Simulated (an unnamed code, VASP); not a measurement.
# One calculation of Hf, two programs

```
Hf
1.0
    -1.80500    1.80500    1.80500
     1.80500   -1.80500    1.80500
     1.80500    1.80500   -1.80500
Hf
1
Direct
  0.00000 0.00000 0.00000
```

Alike in both runs: task single point; functional PBE; k mesh 10 × 10 × 10; occupations methfessel-paxton of order 1, width 0.3 eV; no spin polarisation.

|  | VASP | unnamed code |
| --- | --- | --- |
| version | VASP 6.6.1 | unnamed code |
| potentials or method | VASP PAW PBE potentials, release 64 (Hf_pv), cutoff 500 eV | plane waves, PAW |
| valence electrons in the cell | 10 | 26 |

|  | VASP | unnamed code | unnamed code less VASP |
| --- | --- | --- | --- |
| pressure (GPa) | -5.2 | -4.9 | +0.36 |

VASP's potentials hold 10 valence electrons a cell and the unnamed code's 26, so a difference there can come from the potentials and not from the codes.

Neither program's run includes spin-orbit coupling.
